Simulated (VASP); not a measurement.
Here is a VASP 6.6.1 calculation.

Contents of INCAR:

```
SYSTEM = Be3Se2S
PREC = Accurate ; ENCUT = 600
EDIFF = 1E-6 ; ISMEAR = 0
SIGMA = 0.1 ; LREAL = .False.
LASPH = .True. ; NELM = 120
ALGO = Normal ; ISIF = 2
LWAVE = .False. ; LCHARG = .True.
GGA = PE ; LELF = .True.
LVHAR = .True. ; NBANDS = 21
GGA_COMPAT = .False.
```

KPOINTS

```
Automatic mesh
0
Gamma
  6 6 6
  0 0 0
```

File POSCAR:

```
Be3Se2S
1.0
   -1.7973163449      1.7973163449      7.6042250473
    1.7973163449     -1.7973163449      7.6042250473
    1.7973163449      1.7973163449     -7.6042250473
Be Se S
3 2 1
Direct
    0.7500000000      0.2500000000      0.5000000000
    0.0772937045      0.5772937045      0.5000000000
    0.4227062955      0.9227062955      0.5000000000
    0.6637908796      0.6637908796      0.0000000000
    0.3362091204      0.3362091204      0.0000000000
    0.0000000000      0.0000000000      0.0000000000
```

Potentials or basis: VASP PAW PBE potentials, release 64 (Be, Se, S).

Run with:

```console
$ cat potpaw_PBE.64/Be/POTCAR potpaw_PBE.64/Se/POTCAR potpaw_PBE.64/S/POTCAR > POTCAR
$ mpirun -np 1 vasp_std > vasp.out
```

Task: What does it give for the band gap on the k mesh?

Result: 2.72 eV (least direct gap 3.13 eV).

Task: Estimate the largest force.

Result: 0.021 eV/Å.

Task: Estimate the pressure.

Result: 0.1 GPa.

Stress tensor (GPa, compression positive):
```
0.05 0.00 0.00
0.00 0.05 0.00
0.00 0.00 0.14
```

A k mesh can miss the band edges.

Time and hardware: the PBE single point behind this (6 atoms in its input) took 4.2 min of wall time on one MPI rank of Intel Xeon (Emerald Rapids). The host was shared with other jobs.
